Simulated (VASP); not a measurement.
Set up this calculation in VASP 6.6.1, as the native input.

* Task: single point
* Functional: PBEsol
* Potentials or basis: VASP PAW PBE potentials, release 64 (Cd, S)
* Cutoff: 520 eV
* k mesh: 4 × 6 × 1
* Occupations: fermi-dirac, width 0.05 eV
* Spin: no spin polarisation
* Dipole correction: no
* Further INCAR settings: LREAL = Auto; ALGO = Normal; EDIFF = 1e-07; NBANDS = 166

The structure of CdS lies in POSCAR:

```
CdS
1.0
    0.0000000000      0.0000000000      6.7106280000
    4.1235010000      0.0000000000      0.0000000000
    0.0000000000     39.1877510000      0.0000000000
Cd S
16 16
Direct
    0.5534460000      0.4987970000      0.1804770000
    0.4958590000      0.9987880000      0.2589120000
    0.4954920000      0.4987600000      0.3487710000
    0.4960420000      0.9994260000      0.4396040000
    0.4957790000      0.4993440000      0.5307220000
    0.4943740000      0.9993880000      0.6220880000
    0.4899480000      0.4991920000      0.7139530000
    0.4895510000      0.9990980000      0.8075300000
    0.9898920000      0.9988500000      0.1924960000
    0.9902470000      0.4991180000      0.2860720000
    0.9946770000      0.9988390000      0.3779360000
    0.9958650000      0.4992420000      0.4693060000
    0.9958780000      0.9993520000      0.5604260000
    0.9951640000      0.4993130000      0.6512610000
    0.9955190000      0.9990870000      0.7411390000
    0.0531260000      0.4990520000      0.8195620000
    0.3723090000      0.9988290000      0.1972990000
    0.3683350000      0.4988230000      0.2882020000
    0.3713140000      0.9987900000      0.3789260000
    0.3723950000      0.4993870000      0.4699410000
    0.3723160000      0.9993320000      0.5611620000
    0.3713590000      0.4993790000      0.6526490000
    0.3716360000      0.9991870000      0.7449110000
    0.3916420000      0.4991060000      0.8392890000
    0.8919390000      0.4988730000      0.1607310000
    0.8719530000      0.9991010000      0.2551070000
    0.8716640000      0.4988550000      0.3473750000
    0.8724810000      0.9992320000      0.4388580000
    0.8723100000      0.4993460000      0.5300810000
    0.8710370000      0.9993040000      0.6211000000
    0.8680550000      0.4991020000      0.7118350000
    0.8719830000      0.9990470000      0.8027510000
```

The input as run:

INCAR

```
SYSTEM = CdS
  ALGO = Normal
  EDIFF = 1E-7
  ENCUT = 520
  GGA = PS
  ISIF = 2
  ISMEAR = -1
  LASPH = .True.
  LCHARG = .False.
  LREAL = Auto
  LUSENCCL = .False.
  LWAVE = .False.
  NBANDS = 166
  NELM = 100
  PREC = Accurate
  SIGMA = 0.05
```

KPOINTS

```
k-points
0
Gamma
  4 6 1
  0 0 0
```

Potentials or basis: VASP PAW PBE potentials, release 64 (Cd, S).

Command:

```console
$ cat potpaw_PBE.64/Cd/POTCAR potpaw_PBE.64/S/POTCAR > POTCAR
$ mpirun -np 1 vasp_std > vasp.out
```

It gave:

```yaml
Largest_force: 0.062 eV/Å
Band_gap_on_the_k_mesh: 1.17 eV
```

Caveat: there is no dipole correction, which matters where the two faces differ; the PAW data sets were made with another functional, which shifts forces and pressure a little.

Wall time 8.6 min on 1 × NVIDIA H100 80GB with 1 thread of AMD EPYC 7R13 Processor (Zen 3), with other jobs on the host, peak memory 2.7 GiB.
